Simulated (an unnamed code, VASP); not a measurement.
## TeI2 in VASP and in the unnamed code

The input INCAR:

```
PREC = Accurate
ENCUT = 500
EDIFF = 1E-6
ISMEAR = 0
SIGMA = 0.1
LREAL = False
LASPH = True
NELM = 120
ALGO = Normal
ISIF = 2
LWAVE = False
LCHARG = False
GGA = B5
ALDAX = 1.0
AGGAX = 1.0
AGGAC = 1.0
ALDAC = 0.0
NBANDS = 29
GGA_COMPAT = False
```

The input KPOINTS:

```
Automatic mesh
0
Gamma
  2 2 5
```

File POSCAR:

```
TeI2
1.0
    8.8622930000      0.0000000000      0.0000000000
    0.0000000000      8.8622930000      0.0000000000
    0.0000000000      0.0000000000      4.1763140000
Te I
2 4
Direct
    0.0000000000      0.0000000000      0.0000000000
    0.5000000000      0.5000000000      0.5000000000
    0.3277070000      0.3277070000      0.0000000000
    0.6722930000      0.6722930000      0.0000000000
    0.1722930000      0.8277070000      0.5000000000
    0.8277070000      0.1722930000      0.5000000000
```

Input for the unnamed code:

```yaml
crystal:
  lattice:
    - [8.862293, 0.0, 0.0]
    - [0.0, 8.862293, 0.0]
    - [0.0, 0.0, 4.176314]
  atoms:
    - { symbol: Te, position: [0.0, 0.0, 0.0] }
    - { symbol: Te, position: [0.5, 0.5, 0.5] }
    - { symbol: I, position: [0.327707, 0.327707, 0.0] }
    - { symbol: I, position: [0.672293, 0.672293, 0.0] }
    - { symbol: I, position: [0.172293, 0.8277069999999999, 0.5] }
    - { symbol: I, position: [0.8277069999999999, 0.172293, 0.5] }
kpoints:
  mp_grid:
    grid: [2, 2, 5]
hamiltonian:
  xc: blyp
  pseudopotentials:
    kind: paw
scf:
  occupations:
    method: gaussian
    width: 0.1
output:
  stress: true
```

Alike in both runs: task single point; functional BLYP; k mesh 2 × 2 × 5; occupations gaussian, width 0.1 eV; no spin polarisation.

|  | VASP | unnamed code |
| --- | --- | --- |
| version | VASP 6.6.1 | unnamed code |
| potentials or method | VASP PAW PBE potentials, release 64 (Te, I), cutoff 500 eV | plane waves, PAW |
| valence electrons in the cell | 40 | 100 |

The unnamed code gave:

```
pressure (GPa)                                                : 1.6
traceless stress, the component that is largest in VASP (GPa) : 0.56
```

Problem. Which values does VASP return?

Solution. Pressure (GPa): 1.6; traceless stress, the component that is largest in VASP (GPa): 0.59.

VASP's potentials were made for PBE, not for BLYP. VASP's potentials hold 40 valence electrons a cell and the unnamed code's 100, so a difference there can come from the potentials and not from the codes.

Neither program's run includes spin-orbit coupling.
